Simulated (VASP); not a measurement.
Wanted: the native input for a VASP 6.6.1 run.

| Item | Value |
| --- | --- |
| Task | single point |
| Functional | PBE |
| Potentials or basis | VASP PAW PBE potentials, release 64 (Al, Tl_d, C, Au, N) |
| Cutoff | 520 eV |
| k mesh | 4 × 4 × 4 |
| Occupations | gaussian, width 0.1 eV |
| Spin | collinear spin |
| Starting moments | [0.0, 0.0, 0.0, 0.0, 0.0, 0.0, 0.0, 0.0, 0.0, 1.0, 0.0, 0.0, 0.0, 0.0, 0.0, 0.0] μB |
| Dipole correction | no |
| Further INCAR settings | LREAL = Auto; ALGO = Normal; EDIFF = 1e-06; NBANDS = 65 |

The structure of AlTl2AuC6N6 lies in POSCAR:

```
AlTl2AuC6N6
1.0
    0.0000000000      5.0495000000      5.0495000000
    5.0495000000      0.0000000000      5.0495000000
    5.0495000000      5.0495000000      0.0000000000
Al Tl C Au N
1 2 6 1 6
Direct
    0.5000000000      0.5000000000      0.5000000000
    0.2500000000      0.2500000000      0.2500000000
    0.7500000000      0.7500000000      0.7500000000
    0.8101792300      0.1898207700      0.1898207700
    0.1898207700      0.8101792300      0.1898207700
    0.1898207700      0.1898207700      0.8101792300
    0.1898207700      0.8101792300      0.8101792300
    0.8101792300      0.1898207700      0.8101792300
    0.8101792300      0.8101792300      0.1898207700
    0.0000000000      0.0000000000      0.0000000000
    0.6943261700      0.3056738300      0.3056738300
    0.3056738300      0.6943261700      0.3056738300
    0.3056738300      0.3056738300      0.6943261700
    0.3056738300      0.6943261700      0.6943261700
    0.6943261700      0.3056738300      0.6943261700
    0.6943261700      0.6943261700      0.3056738300
```

These files were run (other wordings do the same):

INCAR

```
SYSTEM = AlTl2AuC6N6
PREC = Accurate
ENCUT = 520
EDIFF = 1E-6
ISMEAR = 0
SIGMA = 0.1
LREAL = Auto
LASPH = .TRUE.
NELM = 150
ALGO = Normal
ISIF = 2
LWAVE = .FALSE.
LCHARG = .TRUE.
ISPIN = 2
MAGMOM = 0 0 0 0 0 0 0 0 0 1 0 0 0 0 0 0
LORBIT = 11
LMAXMIX = 4
GGA = PE
LELF = .TRUE.
LVHAR = .TRUE.
NBANDS = 65
```

KPOINTS

```
Automatic mesh
0
G
  4 4 4
  0 0 0
```

Potentials or basis: VASP PAW PBE potentials, release 64 (Al, Tl_d, C, Au, N).

The run is started by

```console
$ cat potpaw_PBE.64/Al/POTCAR potpaw_PBE.64/Tl_d/POTCAR potpaw_PBE.64/C/POTCAR potpaw_PBE.64/Au/POTCAR potpaw_PBE.64/N/POTCAR > POTCAR
$ mpirun -np 1 vasp_std > vasp.out
```

It gave:

```json
{"Pressure": "15.8 GPa", "Largest force": "4.413 eV/Å", "Band gap on the k mesh": "zero (filled and empty bands overlap)", "Net moment": "0.00 μB per cell", "Valence electrons inside the program's atomic spheres": "Al 0.66; Tl 11.13; C 2.64; Au 10.70; N 3.92"}
```

Caveat: the cell stands under pressure; spin-orbit coupling is left out, which moves the levels of the heavy elements; forces of over 1 eV/Å act on the atoms, so gaps and moduli don't describe the material at rest.

Run time: 7 min on 1 thread of Intel(R) Xeon(R) 6975P-C (Granite Rapids), with other jobs on the host, peak memory 0.62 GiB.
